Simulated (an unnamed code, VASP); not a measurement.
**HfB12: VASP beside the unnamed code**

Contents of INCAR:

```
  PREC = Accurate
  ENCUT = 500
  EDIFF = 1E-7
  ISMEAR = 0
  SIGMA = 0.1
  LREAL = F
  LASPH = T
  NELM = 120
  ALGO = Normal
  ISIF = 3
  LWAVE = F
  LCHARG = F
  GGA = PE
  IBRION = 2
  NSW = 100
  EDIFFG = -0.01
  GGA_COMPAT = F
  NELMIN = 4
```

File KPOINTS:

```
regular mesh
0
Gamma
  10 10 10
```

POSCAR

```
HfB12
1.0
   -3.0159157210      3.0159157210      2.6756373708
    3.0159157210     -3.0159157210      2.6756373708
    3.0159157210      3.0159157210     -2.6756373708
Hf B
1 12
Direct
    0.0000000000      0.0000000000      0.0000000000
    0.0000000000      0.5000000000      0.0000000000
    0.0000000000      0.0000000000      0.5000000000
    0.5000000000      0.5000000000      0.5000000000
    0.5000000000      0.0000000000      0.0000000000
    0.0000000000      0.6362046560      0.6362046560
    0.3637953440      0.0000000000      0.3637953440
    0.6362046560      0.0000000000      0.6362046560
    0.0000000000      0.3637953440      0.3637953440
    0.5000000000      0.7298677229      0.2298677229
    0.2701322771      0.5000000000      0.7701322771
    0.7298677229      0.5000000000      0.2298677229
    0.5000000000      0.2701322771      0.7701322771
```

Input for the unnamed code:

```yaml
crystal:
  lattice:
    - [-3.015915721, 3.015915721, 2.6756373708]
    - [3.015915721, -3.015915721, 2.6756373708]
    - [3.015915721, 3.015915721, -2.6756373708]
  atoms:
    - { symbol: Hf, position: [0.0, 0.0, 0.0] }
    - { symbol: B, position: [0.0, 0.5, 0.0] }
    - { symbol: B, position: [0.0, 0.0, 0.5] }
    - { symbol: B, position: [0.5, 0.5, 0.5] }
    - { symbol: B, position: [0.5, 0.0, 0.0] }
    - { symbol: B, position: [0.0, 0.636204656, 0.636204656] }
    - { symbol: B, position: [0.363795344, 0.0, 0.363795344] }
    - { symbol: B, position: [0.636204656, 0.0, 0.636204656] }
    - { symbol: B, position: [0.0, 0.363795344, 0.363795344] }
    - { symbol: B, position: [0.5, 0.7298677229, 0.2298677229] }
    - { symbol: B, position: [0.2701322771, 0.5, 0.7701322771] }
    - { symbol: B, position: [0.7298677229, 0.5, 0.2298677229] }
    - { symbol: B, position: [0.5, 0.2701322771, 0.7701322771] }
basis:
  ecutwfc: 420
kpoints:
  mp_grid: { grid: [10, 10, 10] }
hamiltonian:
  xc: pbe
scf:
  occupations: { method: gaussian, width: 0.1 }
output:
  forces: true
  stress: true
  eigenvalues: true
relax:
  adjacent_minimum: "off"
  f_tol: 0.01
  max_steps: 80
  cell: { stress_tol: 0.05 }
```

Change from the starting cell: species swapped into the ScZn12 type (I4/mmm, No. 139).

Alike in both runs: task relaxation of cell and atoms; functional PBE; k mesh 10 × 10 × 10; occupations gaussian, width 0.1 eV; no spin polarisation.

|  | VASP | unnamed code |
| --- | --- | --- |
| version | VASP 6.6.1 | unnamed code |
| potentials or method | VASP PAW PBE potentials, release 64 (Hf_pv, B), cutoff 500 eV | scalar-relativistic, plane waves, PAW |
| valence electrons in the cell | 46 | 62 |

|  | VASP | unnamed code | unnamed code less VASP |
| --- | --- | --- | --- |
| gap on the k mesh at the Fermi level, each at its own relaxed structure (eV) | none | none | - |
| relaxed volume (Å³/atom) | 7.48 | 7.48 | +0.004 |
| relaxed length of the cell vector where the two differ most in proportion (Å) | 5.034 | 5.035 | +0.0005 |

A gap of «none» marks a metal or a gap that the smearing closes. VASP's potentials hold 46 valence electrons a cell and the unnamed code's 62, so a difference there can come from the potentials and not from the codes.

Spin-orbit coupling is off throughout.

Cost of the runs:

- unnamed code: 129 s of wall time on 1 thread of an Intel Xeon at 2.7 GHz, started by `dft run input.yaml --threads 1 --pin off --max-ram 2560MiB --backend cpu --events-out ev --progress --plain --runs-dir out`.

Each time is that of a single run on a host shared with other jobs, which can slow it. The unnamed code's time covers its whole relaxation, of 5 steps. The unnamed code was a development build. These times show the scale of the cost.
